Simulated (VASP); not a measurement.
# SnO2 (P4_2/mnm) in VASP: further runs

Aim: see how the results for SnO2 move with the level of theory and the settings. Levels: r2SCAN, PBEsol. Tasks: single point.

Program: VASP 6.6.1. These are calculated values, not measurements. Logs are shortened: lines on timing, memory, paths and dates and some standing lists are left out, and cuts for length are marked.

## 1. The cell of the first run

It takes space group P4_2/mnm (No. 136, tetragonal). Conventional cell: a = 4.769 Å, b = 4.769 Å, c = 3.208 Å, α = 90.00°, β = 90.00°, γ = 90.00°. Within 2.7 Å of Sn (site symmetry mmm) lie 6 O at 2.07 Å. O (site symmetry m2m) has 3 Sn at 2.07 Å and 1 O at 2.60 Å within 2.7 Å.

## 2. Single point, r2SCAN

File POSCAR:

```
SnO2
1.0
    4.7693783979      0.0000000000      0.0000000000
    0.0000000000      4.7693783979      0.0000000000
    0.0000000000      0.0000000000      3.2076032640
Sn O
2 4
Direct
    0.5000000000      0.5000000000      0.5000000000
    0.0000000000      0.0000000000      0.0000000000
    0.8071000000      0.1929000000      0.5000000000
    0.6929000000      0.6929000000      0.0000000000
    0.1929000000      0.8071000000      0.5000000000
    0.3071000000      0.3071000000      0.0000000000
```

File INCAR.step1:

```
SYSTEM = SnO2
ALGO = Normal
EDIFF = 1E-4
ENCUT = 520
GGA = PE
ISMEAR = -1
LASPH = .TRUE.
LCHARG = .FALSE.
LREAL = .FALSE.
LWAVE = .TRUE.
NBANDS = 35
NELM = 80
PREC = Accurate
SIGMA = 0.05
```

File INCAR.step2:

```
SYSTEM = SnO2
ALGO = Normal
EDIFF = 1E-7
ENCUT = 520
ISIF = 2
ISMEAR = -1
ISTART = 1
LASPH = .TRUE.
LCHARG = .FALSE.
LMIXTAU = .TRUE.
LREAL = .FALSE.
LWAVE = .FALSE.
METAGGA = R2SCAN
NBANDS = 35
NELM = 80
PREC = Accurate
SIGMA = 0.05
```

File KPOINTS:

```
k-points
0
G
  6 6 8
  0 0 0
```

Potentials or basis: VASP PAW PBE potentials, release 64 (Sn_d, O).

The run is started by

```
$ cat potpaw_PBE.64/Sn_d/POTCAR potpaw_PBE.64/O/POTCAR > POTCAR
$ cp INCAR.step1 INCAR
$ mpirun -np 1 vasp_std > vasp.out
$ cp INCAR.step2 INCAR
$ mpirun -np 1 vasp_std > vasp.out
```

OUTCAR:

```text
SYSTEM = SnO2
   EDIFF = 1E-7
   ENCUT = 520
   ISIF = 2
   ISMEAR = -1
   ISTART = 1
   LASPH = .TRUE.
   LREAL = .FALSE.
   METAGGA = R2SCAN
   NELM = 80
   PREC = Accurate

 ion  position               nearest neighbor table
   1  0.500  0.500  0.500-   4 2.07   6 2.07   4 2.07   6 2.07   5 2.07   3 2.07   2 3.73   2 3.73
                             2 3.73   2 3.73   2 3.73   2 3.73   2 3.73   2 3.73
   2  0.000  0.000  0.000-   3 2.07   5 2.07   3 2.07   5 2.07   4 2.07   6 2.07   1 3.73   1 3.73
                             1 3.73   1 3.73   1 3.73   1 3.73   1 3.73   1 3.73
   3  0.807  0.193  0.500-   2 2.07   2 2.07   1 2.07
   4  0.693  0.693  0.000-   1 2.07   1 2.07   2 2.07
   5  0.193  0.807  0.500-   2 2.07   2 2.07   1 2.07
   6  0.307  0.307  0.000-   1 2.07   1 2.07   2 2.07

  LATTYP: Found a simple tetragonal cell.
 ALAT       =     4.7693783979
 C/A-ratio  =     0.6725411566

  Lattice vectors:

 A1 = (   4.7693783979,   0.0000000000,   0.0000000000)
 A2 = (   0.0000000000,   4.7693783979,   0.0000000000)
 A3 = (   0.0000000000,   0.0000000000,   3.2076032640)

Analysis of symmetry for initial positions (statically):
=====================================================================
 Subroutine PRICEL returns:
 Original cell was already a primitive cell.

 Routine SETGRP: Setting up the symmetry group for a
 simple tetragonal supercell.

 Subroutine GETGRP returns: Found 16 space group operations
 (whereof  8 operations were pure point group operations)
 out of a pool of 16 trial point group operations.

The static configuration has the point symmetry D_2h.
 The point group associated with its full space group is D_4h.

Analysis of symmetry for dynamics (positions and initial velocities):
=====================================================================
 Subroutine PRICEL returns:
 Original cell was already a primitive cell.

 Routine SETGRP: Setting up the symmetry group for a
 simple tetragonal supercell.

 Subroutine GETGRP returns: Found 16 space group operations
 (whereof  8 operations were pure point group operations)
 out of a pool of 16 trial point group operations.

The dynamic configuration has the point symmetry D_2h.
 The point group associated with its full space group is D_4h.

 Subroutine INISYM returns: Found 16 space group operations
 (whereof  8 operations are pure point group operations),
 and found     1 'primitive' translations

----------------------------------------------------------------------------------------

                                     Primitive cell

  volume of cell :      72.9633

  direct lattice vectors                    reciprocal lattice vectors
     4.769378398  0.000000000  0.000000000     0.209670929  0.000000000  0.000000000
     0.000000000  4.769378398  0.000000000     0.000000000  0.209670929  0.000000000
     0.000000000  0.000000000  3.207603264     0.000000000  0.000000000  0.311759254

  length of vectors
     4.769378398  4.769378398  3.207603264     0.209670929  0.209670929  0.311759254

  position of ions in fractional coordinates (direct lattice)
     0.500000000  0.500000000  0.500000000
     0.000000000  0.000000000  0.000000000
     0.807100000  0.192900000  0.500000000
     0.692900000  0.692900000  0.000000000
     0.192900000  0.807100000  0.500000000
     0.307100000  0.307100000  0.000000000

  ion indices of the primitive-cell ions
   primitive index   ion index
                 1           1
                 2           2
                 3           3
                 4           4
                 5           5
                 6           6

----------------------------------------------------------------------------------------

 KPOINTS: k-points

Automatic generation of k-mesh.
 Grid dimensions read from file:
 generate k-points for:    6    6    8

 Generating k-lattice:

  Cartesian coordinates                     Fractional coordinates (reciprocal lattice)
     0.034945155  0.000000000  0.000000000     0.166666667  0.000000000  0.000000000
     0.000000000  0.034945155  0.000000000     0.000000000  0.166666667  0.000000000
     0.000000000  0.000000000  0.038969907     0.000000000  0.000000000  0.125000000

  Length of vectors
     0.034945155  0.034945155  0.038969907

  Shift w.r.t. Gamma in fractional coordinates (k-lattice)
     0.000000000  0.000000000  0.000000000

 Subroutine IBZKPT returns following result:
 ===========================================

 Found     50 irreducible k-points:

 Following reciprocal coordinates:
            Coordinates               Weight
  0.000000  0.000000  0.000000      1.000000
  0.166667  0.000000  0.000000      4.000000
  0.333333  0.000000  0.000000      4.000000
  0.500000  0.000000  0.000000      2.000000
  0.166667  0.166667  0.000000      4.000000
  0.333333  0.166667  0.000000      8.000000
[... 16 lines left out ...]
  0.333333  0.000000  0.250000      8.000000
  0.500000  0.000000  0.250000      4.000000
 [... further k-points ...]
   k-points           NKPTS =     50   k-points in BZ     NKDIM =     50   number of bands    NBANDS=     35
   number of dos      NEDOS =    301   number of ions     NIONS =      6
   total plane-waves  NPLWV =  31104
   dimension x,y,z NGX =    36 NGY =   36 NGZ =   24
   dimension x,y,z NGXF=    72 NGYF=   72 NGZF=   48
   ions per type =               2   4
   NGX,Y,Z   is equivalent  to a cutoff of  12.55, 12.55, 12.44 a.u.
   NGXF,Y,Z  is equivalent  to a cutoff of  25.10, 25.10, 24.88 a.u.
 SYSTEM =  SnO2
   PREC   = accura    normal or accurate (medium, high low for compatibility)
   ISTART =      1    job   : 0-new  1-cont  2-samecut
   ICHARG =      0    charge: 1-file 2-atom 10-const
   ISPIN  =      1    spin polarized calculation?
   LNONCOLLINEAR =      F non collinear calculations
   LSORBIT =      F    spin-orbit coupling
   LASPH  =      T    aspherical Exc in radial PAW
   ENCUT  =  520.0 eV  38.22 Ry    6.18 a.u.   8.87  8.87  5.96*2*pi/ulx,y,z
   NELM   =     80;   NELMIN=  2; NELMDL=  0     # of ELM steps
   EDIFF  = 0.1E-06   stopping-criterion for ELM
   LREAL  =      F    real-space projection
   EDIFFG = 0.1E-05   stopping-criterion for IOM
   NSW    =      0    number of steps for IOM
   IBRION =     -1    ionic relax: 0-MD 1-quasi-New 2-CG
   NFREE  =      0    steps in history (QN), initial steepest desc. (CG)
   ISIF   =      2    stress and relaxation
   ISYM   =      2    0-nonsym 1-usesym 2-fastsym
   POTIM  = 0.5000    time-step for ionic-motion
   TEBEG  =    0.0;   TEEND  =   0.0 temperature during run
   PSTRESS=    0.0 pullay stress
   NELECT =      52.0000    total number of electrons
   NUPDOWN=      -1.0000    fix difference up-down
   EMIN   =  10.00;   EMAX   =-10.00  energy-range for DOS
   EFERMI =   0.00;   METHOD = LEGACY
   ISMEAR =    -1;   SIGMA  =   0.05  broadening in eV -4-tet -1-fermi 0-gaus
   EFERMI_NEDOS =   21; number of points for ismear=-14 and -15
   IALGO  =     38    algorithm
   IMIX   =      4    mixing-type and parameters
     AMIX     =   0.40;   BMIX     =  1.00
     AMIX_MAG =   1.60;   BMIX_MAG =  1.00
  volume/ion in A,a.u.               =      12.16        82.06
  Fermi-wavevector in a.u.,A,eV,Ry     =   1.462316  2.763376 29.094261  2.138368
  Thomas-Fermi vector in A             =   2.578544
   LORBIT       =      0    0 simple, 1 ext, 2 COOP (PROOUT), +10 PAW based schemes
   METAGGA = R2SCAN    functional components
   LHFCALC =     F    Hartree Fock is set to
   AEXX    =    0.0000 exact exchange contribution
   IVDW    =     0    specifies the selected vdW correction
   LEPSILON=     F    determine dielectric tensor
   LRPA    =     F    only Hartree local field effects (RPA)
 non-spin polarized calculation
  energy-cutoff  :      520.00
  volume of cell :       72.96
 maximum number of plane-waves:      1992
 NGX is ok and might be reduce to    36

 number of electron      52.0000010 magnetization

 Free energy of the ion-electron system (eV)
  ---------------------------------------------------
  ext. energy  EPLUGINS =         0.00000000
  ---------------------------------------------------
  free energy    TOTEN  =       -84.62847459 eV

  energy without entropy =      -84.62847459  energy(sigma->0) =      -84.62847459

 E-fermi :   6.3662     XC(G=0): -11.9327

 val. band max:        5.4829506710   @ k =   0.0000   0.0000   0.0000
 cond. band min:       7.2283108975   @ k =   0.0000   0.0000   0.0000
 fundamental gap:      1.7453602265
 Fermi energy:         6.3661752722

 k-point     1 :       0.0000    0.0000    0.0000
  band No.  band energies     occupation
      1     -16.2352      2.00000
      2     -15.3567      2.00000
      3     -15.0498      2.00000
      4     -15.0498      2.00000
      5     -15.0236      2.00000
      6     -14.9705      2.00000
[... 27 lines left out ...]
     34      18.4509      0.00000
     35      18.8244      0.00000

 k-point     2 :       0.1667    0.0000    0.0000
  band No.  band energies     occupation
      1     -16.1890      2.00000
      2     -15.4128      2.00000
      3     -15.0483      2.00000
      4     -15.0482      2.00000
      5     -15.0254      2.00000
      6     -15.0113      2.00000
[... 27 lines left out ...]
     34      18.4331      0.00000
     35      18.7873      0.00000

 k-point     3 :       0.3333    0.0000    0.0000
  band No.  band energies     occupation
      1     -16.0543      2.00000
      2     -15.6010      2.00000
      3     -15.0452      2.00000
      4     -15.0450      2.00000
      5     -15.0437      2.00000
      6     -15.0311      2.00000
[... 27 lines left out ...]
     34      18.4955      0.00000
     35      18.7481      0.00000
[... 723 lines left out ...]
 k-point    23 :       0.3333    0.0000    0.2500
  band No.  band energies     occupation
      1     -15.9388      2.00000
      2     -15.7849      2.00000
      3     -15.4181      2.00000
      4     -15.1412      2.00000
      5     -14.9264      2.00000
      6     -14.9218      2.00000
[... 27 lines left out ...]
     34      18.5320      0.00000
     35      18.6989      0.00000

 k-point    24 :       0.5000    0.0000    0.2500
  band No.  band energies     occupation
      1     -15.8845      2.00000
      2     -15.8845      2.00000
      3     -15.2690      2.00000
      4     -15.2690      2.00000
      5     -14.9196      2.00000
      6     -14.9196      2.00000
[... 27 lines left out ...]
     34      18.7146      0.00000
     35      18.9626      0.00000

 [... further k-points ...]
[... 5 lines left out ...]
  --------------------------------------------------------------------------------------
  -------------------------------------------------------------------------------------
  Total       -0.0528088     -0.0528088      0.1490570     -0.0000000      0.0000000      0.0000000
  in kB       -1.1596122     -1.1596122      3.2730953     -0.0000000      0.0000000      0.0000000
  external PRESSURE =       0.3179569 kB  Pullay stress =       0.0000000 kB

 VOLUME and BASIS-vectors are now :
 -----------------------------------------------------------------------------
  energy-cutoff  :      520.00
  volume of cell :       72.96
      direct lattice vectors                 reciprocal lattice vectors
     4.769378398  0.000000000  0.000000000     0.209670929  0.000000000  0.000000000
     0.000000000  4.769378398  0.000000000     0.000000000  0.209670929  0.000000000
     0.000000000  0.000000000  3.207603264     0.000000000  0.000000000  0.311759254

 POSITION                                       TOTAL-FORCE (eV/Angst)
 -----------------------------------------------------------------------------------
      2.38469      2.38469      1.60380         0.000000      0.000000      0.000000
      0.00000      0.00000      0.00000         0.000000      0.000000      0.000000
      3.84937      0.92001      1.60380        -0.135748      0.135748     -0.000000
      3.30470      3.30470      0.00000         0.135748      0.135748     -0.000000
      0.92001      3.84937      1.60380         0.135748     -0.135748      0.000000
      1.46468      1.46468      0.00000        -0.135748     -0.135748      0.000000
 -----------------------------------------------------------------------------------
    total drift:                               -0.000000      0.000000      0.000000

  FREE ENERGIE OF THE ION-ELECTRON SYSTEM (eV)
  ---------------------------------------------------
  free  energy   TOTEN  =       -84.6284745897 eV

  energy  without entropy=      -84.6284745892  energy(sigma->0) =      -84.62847459
```

Wall time 2.6 min (1 thread of Intel Xeon 6975P-C (Granite Rapids), shared host); peak memory 0.24 GiB.

What came out:

```yaml
Free_energy: -84.6285 eV
Pressure: 0.0 GPa
Largest_force: 0.192 eV/Å
Band_gap_on_the_k_mesh: 1.75 eV
```

Forces in eV/Å, atoms in the order of the input:
```
Sn   0.000  0.000  0.000
Sn   0.000  0.000  0.000
O   -0.136  0.136  0.000
O    0.136  0.136  0.000
O    0.136 -0.136  0.000
O   -0.136 -0.136  0.000
```

Caveat: the PAW data sets were made with another functional, which shifts forces and pressure a little; spin-orbit coupling is left out, which moves the levels of the heavy elements. r2SCAN opens gaps a little over a GGA but as a rule still falls short of measured ones.

## 3. Single point, r2SCAN

This run uses another cell than the first one, of 12.40 Å³/atom.

POSCAR, as its differences from that of step 2:

```diff
@@ -2,5 +2,5 @@
 1.0
-    4.7693783979      0.0000000000      0.0000000000
-    0.0000000000      4.7693783979      0.0000000000
-    0.0000000000      0.0000000000      3.2076032640
+    4.8003492553      0.0000000000      0.0000000000
+    0.0000000000      4.8003492553      0.0000000000
+    0.0000000000      0.0000000000      3.2284324403
 Sn O
```

File INCAR.step1:

```
SYSTEM = SnO2
PREC = Accurate
ENCUT = 520
ISMEAR = -1
SIGMA = 0.05
LREAL = .FALSE.
LASPH = .TRUE.
NELM = 60
NBANDS = 35
GGA = PE
ALGO = Normal
EDIFF = 1E-4
LWAVE = .TRUE.
LCHARG = .FALSE.
```

File INCAR.step2:

```
SYSTEM = SnO2
PREC = Accurate
ENCUT = 520
EDIFF = 1E-6
ISMEAR = -1
SIGMA = 0.05
LREAL = .FALSE.
LASPH = .TRUE.
NELM = 60
ALGO = Normal
ISIF = 2
LWAVE = .FALSE.
LCHARG = .FALSE.
METAGGA = R2SCAN
LMIXTAU = .TRUE.
NBANDS = 35
ISTART = 1
```

File KPOINTS:

```
regular mesh
0
G
  6 6 8
  0 0 0
```

Potentials or basis: VASP PAW PBE potentials, release 64 (Sn_d, O).

The run is started by

```
$ cat potpaw_PBE.64/Sn_d/POTCAR potpaw_PBE.64/O/POTCAR > POTCAR
$ cp INCAR.step1 INCAR
$ mpirun -np 1 vasp_std > vasp.out
$ cp INCAR.step2 INCAR
$ mpirun -np 1 vasp_std > vasp.out
```

Wall time 2.3 min (1 thread of Intel Xeon 6975P-C (Granite Rapids), shared host); peak memory 0.24 GiB.

Results (log left out):

```
Free energy            : -84.6131 eV
Pressure               : -4.0 GPa
Largest force          : 0.113 eV/Å
Band gap on the k mesh : 1.51 eV
```

Forces on the atoms (eV/Å):
```
Sn   0.000  0.000  0.000
Sn   0.000  0.000  0.000
O   -0.080  0.080  0.000
O    0.080  0.080  0.000
O    0.080 -0.080  0.000
O   -0.080 -0.080  0.000
```

Stress tensor (GPa, compression positive):
```
-3.70  0.00  0.00
 0.00 -3.70  0.00
 0.00  0.00 -4.50
```

Levels at points of the mesh, in eV from the valence-band top:
```
           k point  band 23  band 24  band 25  band 26  band 27  band 28  band 29  band 30
(0.00, 0.00, 0.00)    -1.22    -0.75    -0.75     0.00     1.51     6.52     6.91     6.91
(0.50, 0.00, 0.00)    -1.17    -1.17    -0.61    -0.61     4.72     4.72     7.63     7.63
(0.50, 0.50, 0.00)    -1.30    -1.30    -0.89    -0.89     5.12     5.12     8.01     8.01
(0.00, 0.00, 0.50)    -1.60    -1.60    -1.23    -1.23     6.58     6.58    10.35    10.35
(0.50, 0.00, 0.50)    -1.06    -1.06    -0.70    -0.70     6.85     6.85     8.63     8.63
(0.50, 0.50, 0.50)    -0.94    -0.94    -0.82    -0.82     5.32     5.32     9.47     9.47
```

Caveat: the cell stands under tension; the PAW data sets were made with another functional, which shifts forces and pressure a little; spin-orbit coupling is left out, which moves the levels of the heavy elements. r2SCAN opens gaps a little over a GGA but as a rule still falls short of measured ones.

## 4. Single point, PBEsol, non-collinear spin, zero start, spin-orbit coupling

This run uses another cell than the first one, of 11.92 Å³/atom.

File INCAR:

```
  ALGO = Normal
  EDIFF = 1E-7
  ENCUT = 520
  GGA = PS
  GGA_COMPAT = False
  ISIF = 2
  ISMEAR = -1
  LASPH = True
  LCHARG = True
  LORBIT = 11
  LORBMOM = True
  LREAL = False
  LSORBIT = True
  LVHAR = True
  LWAVE = False
  MAGMOM = 0 0 0 0 0 0 0 0 0 0 0 0 0 0 0 0 0 0
  NBANDS = 68
  NELM = 150
  PREC = Accurate
  SIGMA = 0.05
```

File KPOINTS:

```
k-points
0
Gamma
  6 6 8
```

POSCAR, as its differences from that of step 3:

```diff
@@ -2,5 +2,5 @@
 1.0
-    4.8003492553      0.0000000000      0.0000000000
-    0.0000000000      4.8003492553      0.0000000000
-    0.0000000000      0.0000000000      3.2284324403
+    4.7380000000      0.0000000000      0.0000000000
+    0.0000000000      4.7380000000      0.0000000000
+    0.0000000000      0.0000000000      3.1865000000
 Sn O
```

The run is started by

```
$ cat potpaw_PBE.64/Sn_d/POTCAR potpaw_PBE.64/O/POTCAR > POTCAR
$ mpirun -np 1 vasp_ncl > vasp.out
```

Run time: 3.4 min. Hardware: 1 thread of Intel Xeon 6975P-C (Granite Rapids), shared host; peak memory 0.5 GiB.

Results (log left out):

| Property | Result |
| --- | --- |
| Free energy | -39.7107 eV |
| Pressure | 5.4 GPa |
| Largest force | 0.227 eV/Å |
| Net moment | 0.00 μB per cell |
| Valence electrons inside the program's atomic spheres | Sn 12.40; O 5.05 |

Forces in eV/Å, atoms in the order of the input:
```
Sn   0.000  0.000  0.000
Sn   0.000  0.000  0.000
O   -0.161  0.161  0.000
O    0.161  0.161  0.000
O    0.161 -0.161  0.000
O   -0.161 -0.161  0.000
```

Stress tensor (GPa, compression positive):
```
4.61 0.00 0.00
0.00 4.61 0.00
0.00 0.00 6.88
```

Moments on the atoms (μB; x, y, z):
```
Sn  0.00 0.00 0.00
Sn  0.00 0.00 0.00
O   0.00 0.00 0.00
O   0.00 0.00 0.00
O   0.00 0.00 0.00
O   0.00 0.00 0.00
```

Caveat: the cell stands under pressure; the PAW data sets were made with another functional, which shifts forces and pressure a little.

## 5. The runs side by side

```tsv
level	spin	cell	gap on the mesh (eV)	pressure (GPa)	largest force (eV/Å)
r2SCAN	off	a = 4.769, b = 4.769, c = 3.208 Å, 6 atoms	1.75	0.0	0.19
r2SCAN	off	a = 4.800, b = 4.800, c = 3.228 Å, 6 atoms	1.51	-4.0	0.11
PBEsol	non-collinear, zero start, SOC	a = 4.738, b = 4.738, c = 3.187 Å, 6 atoms	-	5.4	0.23
```

Alike in all rows: task single point; potentials or basis VASP PAW PBE potentials, release 64 (Sn_d, O); k mesh 6 × 6 × 8; cutoff (eV) 520; smearing fermi-dirac 0.05 eV.

Caveats: the PAW data sets were made with another functional, which shifts forces and pressure a little; spin-orbit coupling is left out, which moves the levels of the heavy elements (at least some runs); the cell stands under tension (at least some runs); the cell stands under pressure (at least some runs).

Total energies depend on the potentials used, so only differences within one code and one set of settings carry meaning.
